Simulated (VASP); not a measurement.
# Pr2B (P-3m1) in VASP: notebook

Runs on Pr2B. Level: PBE. Tasks: relaxation of cell and atoms, single point.

Program: VASP 6.6.1. These are calculated values, not measurements. Logs are shortened: lines on timing, memory, paths and dates and some standing lists are left out, and cuts for length are marked.

### Step 1. The cell of the first run

Symmetry: P-3m1, No. 164, trigonal system. Conventional cell: a = 4.131 Å, b = 4.131 Å, c = 5.579 Å, α = 90.00°, β = 90.00°, γ = 120.00°. Within 3.5 Å of Pr (site symmetry 3m) lie 3 Pr at 2.63 Å and 3 B at 3.27 Å. Within 4.3 Å of B (site symmetry -3m) lie 12 Pr at 3.27 to 4.11 Å and 6 B at 4.13 Å.

The cell was generated, and may not be a known phase.

### Step 2. Relaxation of cell and atoms, PBE

INCAR reads:

```
PREC     = Accurate       # precision mode
ENCUT    = 500            # plane-wave cutoff, eV
EDIFF    = 1E-7           # SCF threshold, eV
ISMEAR   = 0              # smearing method
SIGMA    = 0.2            # smearing width, eV
LREAL    = F              # projectors in reciprocal space
LASPH    = T              # aspherical terms in the spheres
NELM     = 200            # most SCF steps
ALGO     = Normal         # electronic algorithm
ISIF     = 3              # what is computed and relaxed
LWAVE    = F              # write WAVECAR
LCHARG   = F              # write CHGCAR
GGA      = PE             # functional
IBRION   = 2              # ionic algorithm
NSW      = 36             # ionic steps
EDIFFG   = -0.08          # ionic threshold
GGA_COMPAT= F            
NELMIN   = 4            
LMAXMIX  = 6              # l up to which the mixer works
```

KPOINTS reads:

```
regular mesh
0
Gamma
  6 6 4
```

POSCAR reads:

```
Pr2B
1.0
    4.1307833000      0.0000000000      0.0000000000
   -2.0653916500      3.5773632800      0.0000000000
    0.0000000000      0.0000000000      5.5792382300
Pr B
2 1
Direct
    0.3333333300      0.6666666700      0.4000000100
    0.6666666700      0.3333333300      0.5999999900
    0.0000000000      0.0000000000      0.0000000000
```

Potentials or basis: VASP PAW PBE potentials, release 64 (Pr_3, B), 4f in core.

The run is started by

```
> cat potpaw_PBE.64/Pr_3/POTCAR potpaw_PBE.64/B/POTCAR > POTCAR
> mpirun -np 1 vasp_std > vasp.out
```

OUTCAR:

```text
PREC = Accurate
   ENCUT = 500
   EDIFF = 1E-7
   ISMEAR = 0
   LREAL = F
   LASPH = T
   NELM = 200
   ISIF = 3
   GGA = PE
   IBRION = 2
   NSW = 36
   EDIFFG = -0.08
   NELMIN = 4

 ion  position               nearest neighbor table
   1  0.333  0.667  0.400-   2 2.63   2 2.63   2 2.63
   2  0.667  0.333  0.600-   1 2.63   1 2.63   1 2.63
   3  0.000  0.000  0.000-

  LATTYP: Found a hexagonal cell.
 ALAT       =     4.1307833000
 C/A-ratio  =     1.3506489750

  Lattice vectors:

 A1 = (   4.1307833000,   0.0000000000,   0.0000000000)
 A2 = (  -2.0653916500,   3.5773632800,   0.0000000000)
 A3 = (   0.0000000000,   0.0000000000,   5.5792382300)

Analysis of symmetry for initial positions (statically):
=====================================================================
 Subroutine PRICEL returns:
 Original cell was already a primitive cell.

 Routine SETGRP: Setting up the symmetry group for a
 hexagonal supercell.

 Subroutine GETGRP returns: Found 12 space group operations
 (whereof 12 operations were pure point group operations)
 out of a pool of 24 trial point group operations.

The static configuration has the point symmetry D_3d.

Analysis of symmetry for dynamics (positions and initial velocities):
=====================================================================
 Subroutine PRICEL returns:
 Original cell was already a primitive cell.

 Routine SETGRP: Setting up the symmetry group for a
 hexagonal supercell.

 Subroutine GETGRP returns: Found 12 space group operations
 (whereof 12 operations were pure point group operations)
 out of a pool of 24 trial point group operations.

The dynamic configuration has the point symmetry D_3d.

 Subroutine INISYM returns: Found 12 space group operations
 (whereof 12 operations are pure point group operations),
 and found     1 'primitive' translations

----------------------------------------------------------------------------------------

                                     Primitive cell

  volume of cell :      82.4461

  direct lattice vectors                    reciprocal lattice vectors
     4.130783300  0.000000000  0.000000000     0.242084837  0.139767745  0.000000000
    -2.065391650  3.577363280  0.000000000     0.000000000  0.279535491  0.000000000
     0.000000000  0.000000000  5.579238230     0.000000000  0.000000000  0.179235938

  length of vectors
     4.130783300  4.130783304  5.579238230     0.279535491  0.279535491  0.179235938

  position of ions in fractional coordinates (direct lattice)
     0.333333330  0.666666670  0.400000010
     0.666666670  0.333333330  0.599999990
     0.000000000  0.000000000  0.000000000

  ion indices of the primitive-cell ions
   primitive index   ion index
                 1           1
                 2           2
                 3           3

----------------------------------------------------------------------------------------

 KPOINTS: regular mesh

Automatic generation of k-mesh.
 Grid dimensions read from file:
 generate k-points for:    6    6    4

 Generating k-lattice:

  Cartesian coordinates                     Fractional coordinates (reciprocal lattice)
     0.040347473  0.023294624  0.000000000     0.166666667  0.000000000  0.000000000
     0.000000000  0.046589248  0.000000000     0.000000000  0.166666667  0.000000000
     0.000000000  0.000000000  0.044808985     0.000000000  0.000000000  0.250000000

  Length of vectors
     0.046589249  0.046589248  0.044808985

  Shift w.r.t. Gamma in fractional coordinates (k-lattice)
     0.000000000  0.000000000  0.000000000

 Subroutine IBZKPT returns following result:
 ===========================================

 Found     24 irreducible k-points:

 Following reciprocal coordinates:
            Coordinates               Weight
  0.000000  0.000000  0.000000      1.000000
  0.166667  0.000000  0.000000      6.000000
  0.333333  0.000000  0.000000      6.000000
  0.500000 -0.000000  0.000000      3.000000
  0.166667  0.166667  0.000000      6.000000
  0.333333  0.166667  0.000000     12.000000
[... 16 lines left out ...]
  0.333333  0.166667  0.500000     12.000000
  0.333333  0.333333  0.500000      2.000000
   k-points           NKPTS =     24   k-points in BZ     NKDIM =     24   number of bands    NBANDS=     16
   number of dos      NEDOS =    301   number of ions     NIONS =      3
   total plane-waves  NPLWV =  37800
   dimension x,y,z NGX =    30 NGY =   30 NGZ =   42
   dimension x,y,z NGXF=    60 NGYF=   60 NGZF=   84
   ions per type =               2   1
   NGX,Y,Z   is equivalent  to a cutoff of  12.07, 12.07, 12.51 a.u.
   NGXF,Y,Z  is equivalent  to a cutoff of  24.15, 24.15, 25.03 a.u.
 SYSTEM =  unknown system
   PREC   = accura    normal or accurate (medium, high low for compatibility)
   ISTART =      0    job   : 0-new  1-cont  2-samecut
   ICHARG =      2    charge: 1-file 2-atom 10-const
   ISPIN  =      1    spin polarized calculation?
   LNONCOLLINEAR =      F non collinear calculations
   LSORBIT =      F    spin-orbit coupling
   LASPH  =      T    aspherical Exc in radial PAW
   ENCUT  =  500.0 eV  36.75 Ry    6.06 a.u.   7.53  7.53 10.17*2*pi/ulx,y,z
   NELM   =    200;   NELMIN=  4; NELMDL= -5     # of ELM steps
   EDIFF  = 0.1E-06   stopping-criterion for ELM
   LREAL  =      F    real-space projection
   EDIFFG = -.8E-01   stopping-criterion for IOM
   NSW    =     36    number of steps for IOM
   IBRION =      2    ionic relax: 0-MD 1-quasi-New 2-CG
   NFREE  =      1    steps in history (QN), initial steepest desc. (CG)
   ISIF   =      3    stress and relaxation
   ISYM   =      2    0-nonsym 1-usesym 2-fastsym
   POTIM  = 0.5000    time-step for ionic-motion
   TEBEG  =    0.0;   TEEND  =   0.0 temperature during run
   PSTRESS=    0.0 pullay stress
   NELECT =      25.0000    total number of electrons
   NUPDOWN=      -1.0000    fix difference up-down
   EMIN   =  10.00;   EMAX   =-10.00  energy-range for DOS
   EFERMI =   0.00;   METHOD = LEGACY
   ISMEAR =     0;   SIGMA  =   0.20  broadening in eV -4-tet -1-fermi 0-gaus
   EFERMI_NEDOS =   21; number of points for ismear=-14 and -15
   IALGO  =     38    algorithm
   IMIX   =      4    mixing-type and parameters
     AMIX     =   0.40;   BMIX     =  1.00
     AMIX_MAG =   1.60;   BMIX_MAG =  1.00
  volume/ion in A,a.u.               =      27.48       185.46
  Fermi-wavevector in a.u.,A,eV,Ry     =   1.099845  2.078405 16.458402  1.209658
  Thomas-Fermi vector in A             =   2.236246
   LORBIT       =      0    0 simple, 1 ext, 2 COOP (PROOUT), +10 PAW based schemes
   GGA     = PE    functional components
   LHFCALC =     F    Hartree Fock is set to
   AEXX    =    0.0000 exact exchange contribution
   IVDW    =     0    specifies the selected vdW correction
   LEPSILON=     F    determine dielectric tensor
   LRPA    =     F    only Hartree local field effects (RPA)
 conjugate gradient relaxation of ions
 non-spin polarized calculation
 Gauss-broadening in eV      SIGMA  =   0.20
  energy-cutoff  :      500.00
  volume of cell :       82.45
 maximum number of plane-waves:      2115
   NGX = 15   NGY = 15   NGZ = 21

--------------------------------------- Ionic step        1  -------------------------------------------

 number of electron      25.0000000 magnetization

 Free energy of the ion-electron system (eV)
  ---------------------------------------------------
  ext. energy  EPLUGINS =         0.00000000
  ---------------------------------------------------
  free energy    TOTEN  =       -10.12760438 eV

  energy without entropy =      -10.07479726  energy(sigma->0) =      -10.10120082

------------------------ aborting loop because EDIFF is reached ----------------------------------------

  FORCE on cell =-STRESS in cart. coord.  units (eV):
  Direction    XX          YY          ZZ          XY          YZ          ZX
  --------------------------------------------------------------------------------------
  -------------------------------------------------------------------------------------
  Total        5.3648369      5.3648369     -3.1621997      0.0000000      0.0000000     -0.0000000
  in kB      104.2549635    104.2549638    -61.4510787      0.0000000      0.0000000     -0.0000000
  external PRESSURE =      49.0196162 kB  Pullay stress =       0.0000000 kB
[... 92 lines left out ...]
  FREE ENERGIE OF THE ION-ELECTRON SYSTEM (eV)
  ---------------------------------------------------
  free  energy   TOTEN  =       -13.3592329198 eV

  energy  without entropy=      -13.3031647215  energy(sigma->0) =      -13.33119882

 E-fermi :   2.0511     XC(G=0):  -8.6674

 val. band max:        2.0228521497   @ k =   0.1667   0.0000   0.5000
 cond. band min:       2.1184318328   @ k =   0.1667   0.0000   0.5000
 fundamental gap:      0.0955796832
 Fermi energy:         2.0510585469

 k-point     1 :       0.0000    0.0000    0.0000
  band No.  band energies     occupation
      1     -34.9738      2.00000
      2     -34.8770      2.00000
      3     -17.0397      2.00000
      4     -16.9489      2.00000
      5     -16.9489      2.00000
      6     -16.6549      2.00000
[... 433 lines left out ...]
      3     -17.0919      2.00000
      4     -17.0919      2.00000
      5     -16.8694      2.00000
      6     -16.7881      2.00000
[... 8 lines left out ...]
     15       3.1089      0.00000
     16       3.6231      0.00000

 E-fermi :   3.7796     XC(G=0): -10.0523

 val. band max:        3.7503693102   @ k =  -0.1667   0.5000   0.2500
 cond. band min:       3.8242984769   @ k =   0.3333   0.0000   0.0000
 fundamental gap:      0.0739291667
 Fermi energy:         3.7795767147

 k-point     1 :       0.0000    0.0000    0.0000
  band No.  band energies     occupation
      1     -32.3367      2.00000
      2     -31.9907      2.00000
      3     -14.9754      2.00000
      4     -14.3632      2.00000
      5     -14.3632      2.00000
      6     -13.7963      2.00000
[... 433 lines left out ...]
      3     -14.9378      2.00000
      4     -14.9378      2.00000
      5     -14.3907      2.00000
      6     -14.2153      2.00000
[... 8 lines left out ...]
     15       5.2909      0.00000
     16       6.6797      0.00000

[... ionic steps 4 to 27 ...]

--------------------------------------- Ionic step       28  -------------------------------------------

 number of electron      25.0000000 magnetization

------------------------ aborting loop because EDIFF is reached ----------------------------------------
[... 69 lines left out ...]
--------------------------------------- Ionic step       30  -------------------------------------------

 number of electron      25.0000001 magnetization

 Free energy of the ion-electron system (eV)
  ---------------------------------------------------
  ext. energy  EPLUGINS =         0.00000000
  ---------------------------------------------------
  free energy    TOTEN  =       -15.70528421 eV

  energy without entropy =      -15.62817235  energy(sigma->0) =      -15.66672828

 E-fermi :   2.9596     XC(G=0):  -9.3380

 val. band max:        2.9427688277   @ k =  -0.1667   0.5000   0.2500
 cond. band min:       3.0246052182   @ k =   0.3333   0.1667   0.2500
 fundamental gap:      0.0818363905
 Fermi energy:         2.9596460368

 k-point     1 :       0.0000    0.0000    0.0000
  band No.  band energies     occupation
      1     -32.8922      2.00000
      2     -32.8175      2.00000
      3     -15.2894      2.00000
      4     -14.6073      2.00000
      5     -14.6073      2.00000
      6     -14.5634      2.00000
[... 475 lines left out ...]
  FREE ENERGIE OF THE ION-ELECTRON SYSTEM (eV)
  ---------------------------------------------------
  free  energy   TOTEN  =       -15.7052842144 eV

  energy  without entropy=      -15.6281723512  energy(sigma->0) =      -15.66672828

 reached required accuracy - stopping structural energy minimisation
```

Wall time 13 min (1 thread of Intel Xeon Platinum 8488C (Sapphire Rapids), shared host); peak memory 0.21 GiB.

Results:

- Free energy: -15.7053 eV
- Relaxed volume: 28.78 Å³/atom
- Relaxed cell: a = 3.860 Å, b = 3.860 Å, c = 6.690 Å, α = 90.00°, β = 90.00°, γ = 120.00°
- Space group after relaxing (to 0.1 Å): P-3m1 (No. 164)
- Energy gained by relaxing: 1859.2 meV/atom
- Ionic steps: 30
- Pressure after relaxing: 0.2 GPa
- Largest force after relaxing: 0.003 eV/Å
- Band gap on the k mesh: zero (an odd number of electrons rules out a gap without spin polarisation)

Forces on the atoms (eV/Å):
```
Pr   0.000  0.000  0.003
Pr   0.000  0.000 -0.003
B    0.000  0.000  0.000
```

Step by step:
```tsv
step	energy change (eV)	largest force (eV/Å)	pressure (GPa)	volume (Å³)
1	0.0000	5.8312	4.90	82.45
2	-2.5188	3.1657	-8.46	92.34
3	-3.2316	2.6529	-10.44	97.64
4	-3.6531	1.1766	-10.48	107.75
5	-4.3557	1.1722	3.33	75.51
6	-4.6866	0.9700	-3.79	86.02
7	-4.6871	0.8654	-4.28	86.89
8	-5.1557	0.6503	-0.81	78.52
9	-5.2714	0.4124	2.06	73.46
10	-5.2737	0.3331	2.92	72.20
11	-5.2817	0.8436	-1.35	75.64
12	-5.3114	0.3166	0.53	74.01
13	-5.3316	0.2434	0.12	75.27
14	-5.3609	0.0041	-0.76	79.07
15	-5.3731	0.2337	0.62	78.00
16	-5.3731	0.2563	0.76	77.90
17	-5.3825	0.1909	0.68	78.21
18	-5.4026	0.0033	0.39	78.95
19	-5.4565	0.4464	0.09	79.68
20	-5.2732	0.5845	1.33	78.36
21	-5.4620	0.5475	0.19	79.71
22	-5.4627	0.5889	0.29	79.70
23	-5.4696	0.6110	0.27	80.16
24	-5.4731	0.6137	0.25	80.62
25	-5.4843	0.5799	0.32	80.82
26	-5.5144	0.4622	0.54	81.42
27	-5.5548	0.1588	1.07	82.63
28	-5.5308	0.6508	2.65	85.09
29	-5.5635	0.0935	1.53	83.44
30	-5.5777	0.0032	0.25	86.34
```

Final structure:
```
Pr B
1.0
     3.86027    0.00000    0.00000
    -1.93014    3.34310    0.00000
     0.00000    0.00000    6.69004
Pr B
2 1
Direct
  0.33333 0.66667 0.22381
  0.66667 0.33333 0.77619
  0.00000 0.00000 0.00000
```

Caveat: a cell axis changed by over 15 % at a fixed basis, so the end point is rough; spin-orbit coupling is left out, which moves the levels of the heavy elements; the 4f electrons are frozen in the core, so they carry no moment and show no levels. Spin polarisation is off, so any magnetic state and its effect on volume and gap are missing.

[end of part 1 of 2]

The gap in the log of VASP goes by the Fermi energy; the results here count the filled bands.